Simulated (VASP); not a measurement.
Set up this calculation in VASP 6.6.1, as the native input.

- Task: single point
- Functional: PBEsol
- Potentials or basis: VASP PAW PBE potentials, release 64 (Sn_d, Se)
- Cutoff: 500 eV
- k mesh: 14 × 14 × 14
- Occupations: fermi-dirac, width 0.1 eV
- Spin: no spin polarisation
- Dipole correction: no
- Further INCAR settings: ALGO = Normal; EDIFF = 1e-06; NBANDS = 17

The structure of SnSe lies in POSCAR:

```
SnSe
1.0
    3.1854751906      0.0000000000      0.0000000000
    0.0000000000      3.1854751906      0.0000000000
    0.0000000000      0.0000000000      3.1854751906
Sn Se
1 1
Direct
    0.5000000000      0.5000000000      0.5000000000
    0.0000000000      0.0000000000      0.0000000000
```

One way to write it, as run:

INCAR

```
SYSTEM = SnSe
PREC     = Accurate       ! precision mode
ENCUT    = 500            ! plane-wave cutoff, eV
EDIFF    = 1E-6           ! SCF threshold, eV
ISMEAR   = -1             ! smearing method
SIGMA    = 0.1            ! smearing width, eV
LREAL    = .False.        ! projectors in reciprocal space
LASPH    = .True.         ! aspherical terms in the spheres
NELM     = 120            ! most SCF steps
ALGO     = Normal         ! electronic algorithm
ISIF     = 2              ! what is computed and relaxed
LWAVE    = .False.        ! write WAVECAR
LCHARG   = .True.         ! write CHGCAR
GGA      = PS             ! functional
LELF     = .True.         ! ELF
LVHAR    = .True.       
NBANDS   = 17             ! bands
GGA_COMPAT= .False.
```

KPOINTS

```
Automatic mesh
0
Gamma
  14 14 14
  0 0 0
```

Potentials or basis: VASP PAW PBE potentials, release 64 (Sn_d, Se).

The run is started by

```sh
$ cat potpaw_PBE.64/Sn_d/POTCAR potpaw_PBE.64/Se/POTCAR > POTCAR
$ mpirun -np 1 vasp_std > vasp.out
```

It gave:

| Item | Value |
| --- | --- |
| Pressure | 50.4 GPa |
| Band gap on the k mesh | zero (bands 10 and 11 overlap by 4.52 eV) |

Caveat: the cell stands under pressure; the PAW data sets were made with another functional, which shifts forces and pressure a little; spin-orbit coupling is left out, which moves the levels of the heavy elements.

Wall time 26 s on 1 thread of Intel(R) Xeon(R) Platinum 8259CL CPU @ 2.50GHz (Skylake/Cascade Lake) (shared host), peak memory 0.18 GiB.
